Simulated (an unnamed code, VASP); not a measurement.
Al in VASP and in the unnamed code

```
Al
1.0
    -1.42066    1.62361    1.62361
     1.62361   -1.42066    1.62361
     1.62361    1.62361   -1.42066
Al
1
Direct
  0.00000 0.00000 0.00000
```

Alike in both runs: task single point; functional PBE; k mesh 28 × 28 × 28; occupations gaussian, width 0.15 eV; no spin polarisation.

|  | VASP | unnamed code |
| --- | --- | --- |
| version | VASP 6.6.1 | unnamed code |
| potentials or method | VASP PAW PBE potentials, release 64 (Al) | scalar-relativistic, plane waves, PAW |
| plane-wave cutoff (eV) | 520 | 420 |
| valence electrons in the cell | 3 | 3 |

VASP gave:

```
gap on the k mesh at the Fermi level (eV)                     : none
pressure (GPa)                                                : 3.0
traceless stress, the component that is largest in VASP (GPa) : -3.44
```

Q: Which values does the unnamed code return?

A: gap on the k mesh at the Fermi level (eV): none; pressure (GPa): 3.0; traceless stress, the component that is largest in VASP (GPa): -3.45.

A gap of «none» marks a metal or a gap that the smearing closes. With one functional, cell and mesh, what is left measures potentials, basis and numerics.

Time and hardware:

|  | VASP | unnamed code |
| --- | --- | --- |
| wall time | not given | 14 s |
| run on | 1 core | 1 thread |
| processor | Intel Xeon 6975P-C (Granite Rapids) | Intel Xeon Platinum 8259CL (Skylake/Cascade Lake) |
| launch command | `mpirun -np 1 vasp_std > vasp.out` | `dft run input.yaml --threads 1 --pin off --max-ram 2560MiB --backend cpu --events-out ev --progress --plain --runs-dir out` |

Each run was timed once on a host shared with other jobs, which can slow it. A time includes anything else that the run computed. The unnamed code was a development build. These times show the scale of the cost.
